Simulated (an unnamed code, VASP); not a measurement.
InSe in VASP and in the unnamed code

```
CELL_PARAMETERS angstrom
2.05637 1.18724 7.86698
-2.05637 1.18724 7.86698
0.00000 -2.37449 7.86698
ATOMIC_POSITIONS crystal
In 0.00000 0.00000 0.00000
In 0.11220 0.11220 0.11220
Se 0.61550 0.61550 0.61550
Se 0.83000 0.83000 0.83000
```

Alike in both runs: task single point; functional PBEsol; k mesh 12 × 12 × 12; occupations gaussian, width 0.03 eV; no spin polarisation.

|  | VASP | unnamed code |
| --- | --- | --- |
| version | VASP 6.6.1 | unnamed code |
| potentials or method | VASP PAW PBE potentials, release 64 (In_d, Se) | scalar-relativistic, plane waves, PAW |
| plane-wave cutoff (eV) | 520 | 420 |
| valence electrons in the cell | 38 | 58 |

|  | VASP | unnamed code | unnamed code less VASP |
| --- | --- | --- | --- |
| gap on the k mesh at the Fermi level (eV) | 0.13 | 0.13 | 0.000 |
| least direct gap on the mesh (eV) | 0.29 | 0.27 | -0.013 |
| pressure (GPa) | 0.3 | 0.3 | -0.06 |
| traceless stress, the component that is largest in VASP (GPa) | 3.49 | 3.51 | +0.019 |
| rms of the force components (eV/Å) | 0.309 | 0.316 | +0.0072 |

VASP's potentials were made for PBE, not for PBEsol. Atom by atom the forces differ by 0.011 eV/Å (rms over components). VASP's potentials hold 38 valence electrons a cell and the unnamed code's 58, so a difference there can come from the potentials and not from the codes.

Cost of the runs:

- unnamed code: 99 s of wall time on 1 thread of an Intel Xeon at 2.5 GHz (Skylake/Cascade Lake), started by `dft run input.yaml --threads 1 --pin off --max-ram 2560MiB --backend cpu --events-out ev --progress --plain --runs-dir out`.

Each run was timed once on a shared host, so it is rough. A time includes anything else that the run computed. The unnamed code was a development build.
